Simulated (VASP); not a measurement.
# SbMo in VASP: further runs

The runs below take SbMo through single point, with r2SCAN.

Program: VASP 6.6.1. These are calculated values, not measurements. Logs are shortened: lines on timing, memory, paths and dates and some standing lists are left out, and cuts for length are marked.

## (1) The cell of the first run

It takes space group Pm-3m (No. 221, cubic). The conventional cell has a = 3.304 Å, b = 3.304 Å, c = 3.304 Å, α = 90.00°, β = 90.00°, γ = 90.00°. Within 3.8 Å of Sb (site symmetry m-3m) lie 8 Mo at 2.86 Å and 6 Sb at 3.30 Å. Within 3.8 Å of Mo (site symmetry m-3m) lie 8 Sb at 2.86 Å and 6 Mo at 3.30 Å.

## (2) Single point, r2SCAN

POSCAR

```
SbMo
1.0
    3.3044573284      0.0000000000      0.0000000000
    0.0000000000      3.3044573284      0.0000000000
    0.0000000000      0.0000000000      3.3044573284
Sb Mo
1 1
Direct
    0.5000000000      0.5000000000      0.5000000000
    0.0000000000      0.0000000000      0.0000000000
```

INCAR.step1

```
ALGO = Normal ; EDIFF = 1E-5
ENCUT = 550 ; GGA = PE
GGA_COMPAT = False ; ISMEAR = 0
LASPH = True ; LCHARG = False
LREAL = False ; LWAVE = True
NBANDS = 16 ; NELM = 120
PREC = Accurate ; SIGMA = 0.1
```

INCAR.step2

```
ALGO = Normal ; EDIFF = 1E-6
ENCUT = 550 ; GGA_COMPAT = False
ISIF = 2 ; ISMEAR = 0
ISTART = 1 ; LASPH = True
LCHARG = False ; LMIXTAU = True
LREAL = False ; LWAVE = False
METAGGA = R2SCAN ; NBANDS = 16
NELM = 120 ; PREC = Accurate
SIGMA = 0.1
```

KPOINTS

```
k-points
0
Gamma
  6 6 6
```

Potentials or basis: VASP PAW PBE potentials, release 64 (Sb, Mo_sv).

Run with:

```console
$ cat potpaw_PBE.64/Sb/POTCAR potpaw_PBE.64/Mo_sv/POTCAR > POTCAR
$ cp INCAR.step1 INCAR
$ mpirun -np 1 vasp_std > vasp.out
$ cp INCAR.step2 INCAR
$ mpirun -np 1 vasp_std > vasp.out
```

OUTCAR:

```text
EDIFF = 1E-6
   ENCUT = 550
   ISIF = 2
   ISMEAR = 0
   ISTART = 1
   LASPH = True
   LREAL = False
   METAGGA = R2SCAN
   NELM = 120
   PREC = Accurate

 ion  position               nearest neighbor table
   1  0.500  0.500  0.500-   2 2.86   2 2.86   2 2.86   2 2.86   2 2.86   2 2.86   2 2.86   2 2.86

   2  0.000  0.000  0.000-   1 2.86   1 2.86   1 2.86   1 2.86   1 2.86   1 2.86   1 2.86   1 2.86

  LATTYP: Found a simple cubic cell.
 ALAT       =     3.3044573284

  Lattice vectors:

 A1 = (   3.3044573284,   0.0000000000,   0.0000000000)
 A2 = (   0.0000000000,   3.3044573284,   0.0000000000)
 A3 = (   0.0000000000,   0.0000000000,   3.3044573284)

Analysis of symmetry for initial positions (statically):
=====================================================================
 Subroutine PRICEL returns:
 Original cell was already a primitive cell.

 Routine SETGRP: Setting up the symmetry group for a
 simple cubic supercell.

 Subroutine GETGRP returns: Found 48 space group operations
 (whereof 48 operations were pure point group operations)
 out of a pool of 48 trial point group operations.

The static configuration has the point symmetry O_h .

Analysis of symmetry for dynamics (positions and initial velocities):
=====================================================================
 Subroutine PRICEL returns:
 Original cell was already a primitive cell.

 Routine SETGRP: Setting up the symmetry group for a
 simple cubic supercell.

 Subroutine GETGRP returns: Found 48 space group operations
 (whereof 48 operations were pure point group operations)
 out of a pool of 48 trial point group operations.

The dynamic configuration has the point symmetry O_h .

 Subroutine INISYM returns: Found 48 space group operations
 (whereof 48 operations are pure point group operations),
 and found     1 'primitive' translations

----------------------------------------------------------------------------------------

                                     Primitive cell

  volume of cell :      36.0828

  direct lattice vectors                    reciprocal lattice vectors
     3.304457328  0.000000000  0.000000000     0.302621550  0.000000000  0.000000000
     0.000000000  3.304457328  0.000000000     0.000000000  0.302621550  0.000000000
     0.000000000  0.000000000  3.304457328     0.000000000  0.000000000  0.302621550

  length of vectors
     3.304457328  3.304457328  3.304457328     0.302621550  0.302621550  0.302621550

  position of ions in fractional coordinates (direct lattice)
[... 74 lines left out ...]
   EDIFF  = 0.1E-05   stopping-criterion for ELM
   LREAL  =      F    real-space projection
   EDIFFG = 0.1E-04   stopping-criterion for IOM
   NSW    =      0    number of steps for IOM
   IBRION =     -1    ionic relax: 0-MD 1-quasi-New 2-CG
   NFREE  =      0    steps in history (QN), initial steepest desc. (CG)
   ISIF   =      2    stress and relaxation
   ISYM   =      2    0-nonsym 1-usesym 2-fastsym
   POTIM  = 0.5000    time-step for ionic-motion
   TEBEG  =    0.0;   TEEND  =   0.0 temperature during run
   PSTRESS=    0.0 pullay stress
   NELECT =      19.0000    total number of electrons
   NUPDOWN=      -1.0000    fix difference up-down
   EMIN   =  10.00;   EMAX   =-10.00  energy-range for DOS
   EFERMI =   0.00;   METHOD = LEGACY
   ISMEAR =     0;   SIGMA  =   0.10  broadening in eV -4-tet -1-fermi 0-gaus
   EFERMI_NEDOS =   21; number of points for ismear=-14 and -15
   IALGO  =     38    algorithm
   IMIX   =      4    mixing-type and parameters
     AMIX     =   0.40;   BMIX     =  1.00
     AMIX_MAG =   1.60;   BMIX_MAG =  1.00
  volume/ion in A,a.u.               =      18.04       121.75
  Fermi-wavevector in a.u.,A,eV,Ry     =   1.321983  2.498186 23.778074  1.747639
  Thomas-Fermi vector in A             =   2.451697
   LORBIT       =      0    0 simple, 1 ext, 2 COOP (PROOUT), +10 PAW based schemes
   METAGGA = R2SCAN    functional components
   LHFCALC =     F    Hartree Fock is set to
   AEXX    =    0.0000 exact exchange contribution
   IVDW    =     0    specifies the selected vdW correction
   LEPSILON=     F    determine dielectric tensor
   LRPA    =     F    only Hartree local field effects (RPA)
 non-spin polarized calculation
 Gauss-broadening in eV      SIGMA  =   0.10
  energy-cutoff  :      550.00
  volume of cell :       36.08
 maximum number of plane-waves:      1068
 NGX is ok and might be reduce to    28

 number of electron      19.0000002 magnetization

 Free energy of the ion-electron system (eV)
  ---------------------------------------------------
  ext. energy  EPLUGINS =         0.00000000
  ---------------------------------------------------
  free energy    TOTEN  =       -51.09018888 eV

  energy without entropy =      -51.07538655  energy(sigma->0) =      -51.08278772

 E-fermi :  12.0779     XC(G=0): -13.2621

 val. band max:       12.0443915384   @ k =   0.5000   0.5000   0.1667
 cond. band min:      12.0825704279   @ k =   0.5000   0.1667   0.1667
 fundamental gap:      0.0381788895
 Fermi energy:        12.0779328719

 k-point     1 :       0.0000    0.0000    0.0000
  band No.  band energies     occupation
      1     -50.4384      2.00000
      2     -23.7723      2.00000
      3     -23.7723      2.00000
      4     -23.7723      2.00000
      5      -1.3550      2.00000
      6       9.2592      2.00000
[... 357 lines left out ...]
      3     -23.9071      2.00000
      4     -23.9071      2.00000
      5       5.4960      2.00000
      6       6.1244      2.00000
[... 8 lines left out ...]
     15      18.0884      0.00000
     16      18.0884      0.00000

------------------------ aborting loop because EDIFF is reached ----------------------------------------

  FORCE on cell =-STRESS in cart. coord.  units (eV):
  Direction    XX          YY          ZZ          XY          YZ          ZX
  --------------------------------------------------------------------------------------
  -------------------------------------------------------------------------------------
  Total        0.0088082      0.0088082      0.0088082     -0.0000000     -0.0000000     -0.0000000
  in kB        0.3911065      0.3911065      0.3911065     -0.0000000     -0.0000000     -0.0000000
  external PRESSURE =       0.3911065 kB  Pullay stress =       0.0000000 kB

 VOLUME and BASIS-vectors are now :
 -----------------------------------------------------------------------------
  energy-cutoff  :      550.00
  volume of cell :       36.08
      direct lattice vectors                 reciprocal lattice vectors
     3.304457328  0.000000000  0.000000000     0.302621550  0.000000000  0.000000000
     0.000000000  3.304457328  0.000000000     0.000000000  0.302621550  0.000000000
     0.000000000  0.000000000  3.304457328     0.000000000  0.000000000  0.302621550

 POSITION                                       TOTAL-FORCE (eV/Angst)
 -----------------------------------------------------------------------------------
      1.65223      1.65223      1.65223         0.000000      0.000000      0.000000
      0.00000      0.00000      0.00000         0.000000      0.000000      0.000000
 -----------------------------------------------------------------------------------
    total drift:                               -0.000000     -0.000000     -0.000000

  FREE ENERGIE OF THE ION-ELECTRON SYSTEM (eV)
  ---------------------------------------------------
  free  energy   TOTEN  =       -51.0901888795 eV

  energy  without entropy=      -51.0753865547  energy(sigma->0) =      -51.08278772
```

OSZICAR.step1:

```text
N       E                     dE             d eps       ncg     rms          rms(c)
DAV:   1     0.134583506416E+03    0.13458E+03   -0.93517E+03   640   0.113E+03
DAV:   2    -0.125028035065E+02   -0.14709E+03   -0.14372E+03   888   0.316E+02
DAV:   3    -0.149797042133E+02   -0.24769E+01   -0.24695E+01   680   0.418E+01
DAV:   4    -0.150005556732E+02   -0.20851E-01   -0.20850E-01   840   0.466E+00
DAV:   5    -0.150009513362E+02   -0.39566E-03   -0.39566E-03   688   0.544E-01    0.123E+01
DAV:   6    -0.145479343222E+02    0.45302E+00   -0.26089E+00   656   0.116E+01    0.330E+00
DAV:   7    -0.144870151682E+02    0.60919E-01   -0.22777E-01   648   0.324E+00    0.262E+00
DAV:   8    -0.144706993158E+02    0.16316E-01   -0.41903E-02   696   0.153E+00    0.239E-01
DAV:   9    -0.144703798796E+02    0.31944E-03   -0.79388E-04   736   0.273E-01    0.846E-02
DAV:  10    -0.144703558613E+02    0.24018E-04   -0.15884E-04   784   0.127E-01    0.176E-02
DAV:  11    -0.144703590312E+02   -0.31699E-05   -0.12174E-05   392   0.318E-02
   1 F= -.14470359E+02 E0= -.14463056E+02  d E =-.146053E-01
```

Wall time 50 s (1 thread of Intel Xeon (Emerald Rapids), shared host); peak memory 0.17 GiB.

Results:

```
Free energy            : -51.0902 eV
Pressure               : 0.0 GPa
Band gap on the k mesh : zero (an odd number of electrons rules out a gap without spin polarisation)
```

Caveat: the PAW data sets were made with another functional, which shifts forces and pressure a little; spin-orbit coupling is left out, which moves the levels of the heavy elements; an odd number of electrons without spin polarisation forces a metal; a magnetic or distorted state may lie lower.

## (3) Single point, r2SCAN

POSCAR

```
SbMo
1.0
    3.3001185974      0.0000000000      0.0000000000
    0.0000000000      3.3001185974      0.0000000000
    0.0000000000      0.0000000000      3.3131347906
Sb Mo
1 1
Direct
    0.5000000000      0.5000000000      0.5000000000
    0.0000000000      0.0000000000      0.0000000000
```

INCAR.step1

```
SYSTEM = SbMo
PREC = Accurate
ENCUT = 550
ISMEAR = 0
SIGMA = 0.1
LREAL = .False.
LASPH = .True.
NELM = 120
NBANDS = 16
GGA = PE
ALGO = Normal
EDIFF = 1E-5
LWAVE = .True.
LCHARG = .False.
GGA_COMPAT = .False.
```

INCAR.step2

```
SYSTEM = SbMo
PREC = Accurate
ENCUT = 550
EDIFF = 1E-6
ISMEAR = 0
SIGMA = 0.1
LREAL = .False.
LASPH = .True.
NELM = 120
ALGO = Normal
ISIF = 2
LWAVE = .False.
LCHARG = .True.
METAGGA = R2SCAN
LMIXTAU = .True.
LELF = .True.
LVHAR = .True.
NBANDS = 16
ISTART = 1
GGA_COMPAT = .False.
```

KPOINTS

```
Automatic mesh
0
Gamma
  6 6 4
  0 0 0
```

Potentials or basis: VASP PAW PBE potentials, release 64 (Sb, Mo_sv).

Run with:

```console
$ cat potpaw_PBE.64/Sb/POTCAR potpaw_PBE.64/Mo_sv/POTCAR > POTCAR
$ cp INCAR.step1 INCAR
$ mpirun -np 1 vasp_std > vasp.out
$ cp INCAR.step2 INCAR
$ mpirun -np 1 vasp_std > vasp.out
```

Wall time 63 s (1 thread of Intel Xeon 8481C, shared host); peak memory 0.18 GiB.

Results (log left out):

| Item | Value |
| --- | --- |
| Free energy | -51.1522 eV |
| Pressure | 0.1 GPa |
| Band gap on the k mesh | zero (an odd number of electrons rules out a gap without spin polarisation) |

Stress tensor (GPa, compression positive):
```
 0.26  0.00  0.00
 0.00  0.26  0.00
 0.00  0.00 -0.13
```

Levels at points of the mesh, in eV from the Fermi level:
```csv
k point,band 7,band 8,band 9,band 10,band 11,band 12
"(0.00, 0.00, 0.00)",-2.88,0.82,0.82,0.85,1.10,1.19
"(0.50, 0.00, 0.00)",-2.30,-2.22,-2.15,0.89,2.30,6.33
"(0.50, 0.50, 0.00)",-4.64,-2.70,-0.51,-0.51,2.24,2.55
"(0.00, 0.00, 0.50)",-2.29,-2.16,-2.16,0.91,2.21,6.32
"(0.50, 0.00, 0.50)",-4.61,-2.68,-0.48,-0.47,2.19,2.58
"(0.50, 0.50, 0.50)",-6.01,-5.98,2.28,2.34,2.95,3.00
```

Caveat: the k points lie up to 0.47 Å⁻¹ apart, too coarse for converged energies and pressures of a metal; the PAW data sets were made with another functional, which shifts forces and pressure a little; spin-orbit coupling is left out, which moves the levels of the heavy elements; an odd number of electrons without spin polarisation forces a metal; a magnetic or distorted state may lie lower.

The gap in the log of VASP goes by the Fermi energy; the results here count the filled bands.